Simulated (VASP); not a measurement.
# Sc3BN2 (P4/mmm) in VASP: notebook, part 2 of 2

VASP 6.6.1. Earlier steps stand in the parts before.

## (3) Single point, PBE

INCAR

```
SYSTEM = Sc3BN2
PREC = Accurate
ENCUT = 520
EDIFF = 1E-6
ISMEAR = 0
SIGMA = 0.1
LREAL = .False.
LASPH = .True.
NELM = 60
ALGO = Normal
ISIF = 2
LWAVE = .False.
LCHARG = .True.
GGA = PE
LELF = .True.
LVHAR = .True.
NBANDS = 32
```

KPOINTS

```
Automatic mesh
0
Gamma
  8 8 10
  0 0 0
```

POSCAR

```
Sc3BN2
1.0
    4.8469993968      0.0000000000      0.0000000000
    0.0000000000      4.8469993968      0.0000000000
    0.0000000000      0.0000000000      4.2743499365
Sc B N
3 1 2
Direct
    0.5000000000      0.0000000000      0.5000000000
    0.0000000000      0.5000000000      0.5000000000
    0.0000000000      0.0000000000      0.0000000000
    0.0000000000      0.0000000000      0.5000000000
    0.5000000000      0.0000000000      0.0000000000
    0.0000000000      0.5000000000      0.0000000000
```

Potentials or basis: VASP PAW PBE potentials, release 64 (Sc_sv, B, N).

Launch:

```console
> cat potpaw_PBE.64/Sc_sv/POTCAR potpaw_PBE.64/B/POTCAR potpaw_PBE.64/N/POTCAR > POTCAR
> mpirun -np 1 vasp_std > vasp.out
```

OUTCAR:

```text
SYSTEM = Sc3BN2
   PREC = Accurate
   ENCUT = 520
   EDIFF = 1E-6
   ISMEAR = 0
   LREAL = .False.
   LASPH = .True.
   NELM = 60
   ISIF = 2
   GGA = PE

 ion  position               nearest neighbor table
   1  0.500  0.000  0.500-   5 2.14   5 2.14   4 2.42   4 2.42   3 3.23   3 3.23   3 3.23   3 3.23
                             2 3.43   2 3.43   2 3.43   2 3.43
   2  0.000  0.500  0.500-   6 2.14   6 2.14   4 2.42   4 2.42   3 3.23   3 3.23   3 3.23   3 3.23
                             1 3.43   1 3.43   1 3.43   1 3.43
   3  0.000  0.000  0.000-   4 2.14   4 2.14   6 2.42   5 2.42   6 2.42   5 2.42   2 3.23   2 3.23
                             2 3.23   1 3.23   2 3.23   1 3.23   1 3.23   1 3.23
   4  0.000  0.000  0.500-   3 2.14   3 2.14   1 2.42   2 2.42   2 2.42   1 2.42
   5  0.500  0.000  0.000-   1 2.14   1 2.14   3 2.42   3 2.42
   6  0.000  0.500  0.000-   2 2.14   2 2.14   3 2.42   3 2.42

  LATTYP: Found a simple tetragonal cell.
 ALAT       =     4.8469993968
 C/A-ratio  =     0.8818548522

  Lattice vectors:

 A1 = (   4.8469993968,   0.0000000000,   0.0000000000)
 A2 = (   0.0000000000,   4.8469993968,   0.0000000000)
 A3 = (   0.0000000000,   0.0000000000,   4.2743499365)

Analysis of symmetry for initial positions (statically):
=====================================================================
 Subroutine PRICEL returns:
 Original cell was already a primitive cell.

 Routine SETGRP: Setting up the symmetry group for a
 simple tetragonal supercell.

 Subroutine GETGRP returns: Found 16 space group operations
 (whereof 16 operations were pure point group operations)
 out of a pool of 16 trial point group operations.

The static configuration has the point symmetry D_4h.

Analysis of symmetry for dynamics (positions and initial velocities):
=====================================================================
 Subroutine PRICEL returns:
 Original cell was already a primitive cell.

 Routine SETGRP: Setting up the symmetry group for a
 simple tetragonal supercell.

 Subroutine GETGRP returns: Found 16 space group operations
 (whereof 16 operations were pure point group operations)
 out of a pool of 16 trial point group operations.

The dynamic configuration has the point symmetry D_4h.

 Subroutine INISYM returns: Found 16 space group operations
 (whereof 16 operations are pure point group operations),
 and found     1 'primitive' translations

----------------------------------------------------------------------------------------

                                     Primitive cell

  volume of cell :     100.4190

  direct lattice vectors                    reciprocal lattice vectors
     4.846999397  0.000000000  0.000000000     0.206313209  0.000000000  0.000000000
     0.000000000  4.846999397  0.000000000     0.000000000  0.206313209  0.000000000
     0.000000000  0.000000000  4.274349937     0.000000000  0.000000000  0.233953704

  length of vectors
     4.846999397  4.846999397  4.274349937     0.206313209  0.206313209  0.233953704

  position of ions in fractional coordinates (direct lattice)
     0.500000000  0.000000000  0.500000000
     0.000000000  0.500000000  0.500000000
[... 41 lines left out ...]
            Coordinates               Weight
  0.000000  0.000000  0.000000      1.000000
  0.125000  0.000000  0.000000      4.000000
  0.250000  0.000000  0.000000      4.000000
  0.375000  0.000000  0.000000      4.000000
  0.500000  0.000000  0.000000      2.000000
  0.125000  0.125000  0.000000      4.000000
[... 16 lines left out ...]
  0.375000  0.125000  0.100000     16.000000
  0.500000  0.125000  0.100000      8.000000
 [... further k-points ...]
   k-points           NKPTS =     90   k-points in BZ     NKDIM =     90   number of bands    NBANDS=     32
   number of dos      NEDOS =    301   number of ions     NIONS =      6
   total plane-waves  NPLWV =  41472
   dimension x,y,z NGX =    36 NGY =   36 NGZ =   32
   dimension x,y,z NGXF=    72 NGYF=   72 NGZF=   64
   ions per type =               3   1   2
   NGX,Y,Z   is equivalent  to a cutoff of  12.35, 12.35, 12.45 a.u.
   NGXF,Y,Z  is equivalent  to a cutoff of  24.70, 24.70, 24.89 a.u.
 SYSTEM =  Sc3BN2
   PREC   = accura    normal or accurate (medium, high low for compatibility)
   ISTART =      0    job   : 0-new  1-cont  2-samecut
   ICHARG =      2    charge: 1-file 2-atom 10-const
   ISPIN  =      1    spin polarized calculation?
   LNONCOLLINEAR =      F non collinear calculations
   LSORBIT =      F    spin-orbit coupling
   LASPH  =      T    aspherical Exc in radial PAW
   ENCUT  =  520.0 eV  38.22 Ry    6.18 a.u.   9.01  9.01  7.95*2*pi/ulx,y,z
   NELM   =     60;   NELMIN=  2; NELMDL= -5     # of ELM steps
   EDIFF  = 0.1E-05   stopping-criterion for ELM
   LREAL  =      F    real-space projection
   EDIFFG = 0.1E-04   stopping-criterion for IOM
   NSW    =      0    number of steps for IOM
   IBRION =     -1    ionic relax: 0-MD 1-quasi-New 2-CG
   NFREE  =      0    steps in history (QN), initial steepest desc. (CG)
   ISIF   =      2    stress and relaxation
   ISYM   =      2    0-nonsym 1-usesym 2-fastsym
   POTIM  = 0.5000    time-step for ionic-motion
   TEBEG  =    0.0;   TEEND  =   0.0 temperature during run
   PSTRESS=    0.0 pullay stress
   NELECT =      46.0000    total number of electrons
   NUPDOWN=      -1.0000    fix difference up-down
   EMIN   =  10.00;   EMAX   =-10.00  energy-range for DOS
   EFERMI =   0.00;   METHOD = LEGACY
   ISMEAR =     0;   SIGMA  =   0.10  broadening in eV -4-tet -1-fermi 0-gaus
   EFERMI_NEDOS =   21; number of points for ismear=-14 and -15
   IALGO  =     38    algorithm
   IMIX   =      4    mixing-type and parameters
     AMIX     =   0.40;   BMIX     =  1.00
     AMIX_MAG =   1.60;   BMIX_MAG =  1.00
  volume/ion in A,a.u.               =      16.74       112.94
  Fermi-wavevector in a.u.,A,eV,Ry     =   1.261989  2.384813 21.668846  1.592615
  Thomas-Fermi vector in A             =   2.395420
   LORBIT       =      0    0 simple, 1 ext, 2 COOP (PROOUT), +10 PAW based schemes
   GGA     = PE    functional components
   LHFCALC =     F    Hartree Fock is set to
   AEXX    =    0.0000 exact exchange contribution
   IVDW    =     0    specifies the selected vdW correction
   LEPSILON=     F    determine dielectric tensor
   LRPA    =     F    only Hartree local field effects (RPA)
 non-spin polarized calculation
 Gauss-broadening in eV      SIGMA  =   0.10
  energy-cutoff  :      520.00
  volume of cell :      100.42
 maximum number of plane-waves:      2736
   NGX = 19   NGY = 19   NGZ = 15

 number of electron      46.0000011 magnetization

 Free energy of the ion-electron system (eV)
  ---------------------------------------------------
  ext. energy  EPLUGINS =         0.00000000
  ---------------------------------------------------
  free energy    TOTEN  =       -43.60514004 eV

  energy without entropy =      -43.58743408  energy(sigma->0) =      -43.59628706

 E-fermi :   2.5957     XC(G=0):  -9.7621

 val. band max:        2.5944979359   @ k =   0.5000   0.5000   0.2000
 cond. band min:       2.6005494342   @ k =   0.0000   0.0000   0.4000
 fundamental gap:      0.0060514983
 Fermi energy:         2.5956992649

 k-point     1 :       0.0000    0.0000    0.0000
  band No.  band energies     occupation
      1     -46.0345      2.00000
      2     -46.0102      2.00000
      3     -45.0802      2.00000
      4     -25.0058      2.00000
      5     -25.0058      2.00000
      6     -24.6678      2.00000
[... 829 lines left out ...]
     31       6.4472      0.00000
     32       6.7914      0.00000

 [... further k-points ...]

------------------------ aborting loop because EDIFF is reached ----------------------------------------

  FORCE on cell =-STRESS in cart. coord.  units (eV):
  Direction    XX          YY          ZZ          XY          YZ          ZX
  --------------------------------------------------------------------------------------
  -------------------------------------------------------------------------------------
  Total        0.0652508      0.0652508      0.5496013      0.0000000      0.0000000      0.0000000
  in kB        1.0410715      1.0410715      8.7688430      0.0000000      0.0000000      0.0000000
  external PRESSURE =       3.6169953 kB  Pullay stress =       0.0000000 kB

 VOLUME and BASIS-vectors are now :
 -----------------------------------------------------------------------------
  energy-cutoff  :      520.00
  volume of cell :      100.42
      direct lattice vectors                 reciprocal lattice vectors
     4.846999397  0.000000000  0.000000000     0.206313209  0.000000000  0.000000000
     0.000000000  4.846999397  0.000000000     0.000000000  0.206313209  0.000000000
     0.000000000  0.000000000  4.274349937     0.000000000  0.000000000  0.233953704

 POSITION                                       TOTAL-FORCE (eV/Angst)
 -----------------------------------------------------------------------------------
      2.42350      0.00000      2.13717         0.000000      0.000000      0.000000
      0.00000      2.42350      2.13717         0.000000      0.000000      0.000000
      0.00000      0.00000      0.00000         0.000000      0.000000      0.000000
      0.00000      0.00000      2.13717         0.000000      0.000000      0.000000
      2.42350      0.00000      0.00000         0.000000      0.000000      0.000000
      0.00000      2.42350      0.00000         0.000000      0.000000      0.000000
 -----------------------------------------------------------------------------------
    total drift:                                0.000000      0.000000      0.000000

  FREE ENERGIE OF THE ION-ELECTRON SYSTEM (eV)
  ---------------------------------------------------
  free  energy   TOTEN  =       -43.6051400427 eV

  energy  without entropy=      -43.5874340809  energy(sigma->0) =      -43.59628706
```

Wall time 5.5 min (1 thread of Intel Xeon Platinum 8375C at 2.90GHz (Ice Lake), shared host); peak memory 0.36 GiB.

Results:

- Free energy: -43.6051 eV
- Pressure: 0.4 GPa
- Band gap on the k mesh: zero (bands 23 and 24 overlap by 1.65 eV)

Stress tensor (GPa, compression positive):
```
0.10 0.00 0.00
0.00 0.10 0.00
0.00 0.00 0.88
```

## (4) Single point, PBE, collinear spin, ferromagnetic start

INCAR

```
SYSTEM = Sc3BN2
PREC = Accurate
ENCUT = 520
EDIFF = 1E-7
ISMEAR = 0
SIGMA = 0.1
LREAL = .FALSE.
LASPH = .TRUE.
NELM = 150
ALGO = Normal
ISIF = 2
LWAVE = .FALSE.
LCHARG = .TRUE.
ISPIN = 2
MAGMOM = 0 0 0 0 1 1
LORBIT = 11
LMAXMIX = 4
GGA = PE
LELF = .TRUE.
LVHAR = .TRUE.
NBANDS = 36
```

KPOINTS

```
regular mesh
0
G
  4 4 4
  0 0 0
```

POSCAR, as its differences from that of step 3:

```diff
@@ -2,5 +2,5 @@
 1.0
-    4.8469993968      0.0000000000      0.0000000000
-    0.0000000000      4.8469993968      0.0000000000
-    0.0000000000      0.0000000000      4.2743499365
+    4.8468066850      0.0000000000      0.0000000000
+    0.0000000000      4.8468066850      0.0000000000
+    0.0000000000      0.0000000000      4.2667477415
 Sc B N
```

Launch:

```console
> cat potpaw_PBE.64/Sc_sv/POTCAR potpaw_PBE.64/B/POTCAR potpaw_PBE.64/N/POTCAR > POTCAR
> mpirun -np 1 vasp_std > vasp.out
```

Wall time 4.2 min (1 thread of Intel Xeon Platinum 8375C at 2.90GHz (Ice Lake), shared host); peak memory 0.28 GiB.

Results (log left out):

| Item | Value |
| --- | --- |
| Free energy | -43.5662 eV |
| Pressure | 0.4 GPa |
| Band gap on the k mesh | zero (filled and empty bands overlap) |
| Net moment | 0.01 μB per cell |
| Valence electrons inside the program's atomic spheres | Sc 9.52, 9.63 (each value once); B 1.87; N 3.58 |

Stress tensor (GPa, compression positive):
```
0.18 0.00 0.00
0.00 0.18 0.00
0.00 0.00 0.82
```

Levels at points of the mesh, in eV from the Fermi level:
Spin up:
| k point | band 19 | band 20 | band 21 | band 22 | band 23 | band 24 | band 25 | band 26 | band 27 | band 28 |
| --- | --- | --- | --- | --- | --- | --- | --- | --- | --- | --- |
| (0.00, 0.00, 0.00) | -0.31 | 0.01 | 0.17 | 0.17 | 0.63 | 1.07 | 1.07 | 1.68 | 1.68 | 2.69 |
| (0.50, 0.00, 0.00) | -0.95 | -0.74 | -0.63 | -0.37 | 0.91 | 1.28 | 1.32 | 1.58 | 2.17 | 2.67 |
| (0.50, 0.50, 0.00) | -1.76 | -1.40 | -0.66 | -0.66 | 0.17 | 0.66 | 2.06 | 2.06 | 2.08 | 3.46 |
| (0.00, 0.00, 0.50) | -2.03 | -1.25 | -0.63 | -0.63 | -0.49 | -0.49 | 0.11 | 1.01 | 3.48 | 3.52 |
| (0.50, 0.00, 0.50) | -1.54 | -1.39 | -1.38 | -1.37 | -1.05 | -0.86 | 1.03 | 1.88 | 2.71 | 3.58 |
| (0.50, 0.50, 0.50) | -2.61 | -1.87 | -1.56 | -1.56 | -0.78 | -0.07 | 1.98 | 2.11 | 2.11 | 4.33 |
Spin down:
```
           k point  band 20  band 21  band 22  band 23  band 24  band 25  band 26  band 27
(0.00, 0.00, 0.00)     0.01     0.17     0.17     0.63     1.07     1.07     1.68     1.68
(0.50, 0.00, 0.00)    -0.74    -0.63    -0.37     0.92     1.29     1.32     1.58     2.17
(0.50, 0.50, 0.00)    -1.40    -0.66    -0.66     0.18     0.66     2.06     2.06     2.08
(0.00, 0.00, 0.50)    -1.24    -0.63    -0.63    -0.49    -0.49     0.11     1.01     3.48
(0.50, 0.00, 0.50)    -1.39    -1.38    -1.37    -1.04    -0.85     1.03     1.88     2.71
(0.50, 0.50, 0.50)    -1.87    -1.56    -1.56    -0.77    -0.07     1.98     2.11     2.11
```

Caveat: the k points lie up to 0.37 Å⁻¹ apart, too coarse for converged energies and pressures of a metal.

## (5) Overview

| spin | cell | k mesh | gap on the mesh (eV) | pressure (GPa) |
| --- | --- | --- | --- | --- |
| off | a = 4.847, b = 4.847, c = 4.267 Å, 6 atoms | 4 × 4 × 4 | none | 0.4 |
| off | a = 4.847, b = 4.847, c = 4.274 Å, 6 atoms | 8 × 8 × 10 | none | 0.4 |
| collinear, ferromagnetic start | a = 4.847, b = 4.847, c = 4.267 Å, 6 atoms | 4 × 4 × 4 | none | 0.4 |

Alike in all rows: task single point; level PBE; potentials or basis VASP PAW PBE potentials, release 64 (Sc_sv, B, N); cutoff (eV) 520; smearing gaussian 0.1 eV.

Caveats: some runs use coarse meshes.

Total energies depend on the potentials used, so only differences within one code and one set of settings carry meaning.

The gap in the log of VASP goes by the Fermi energy; the results here count the filled bands.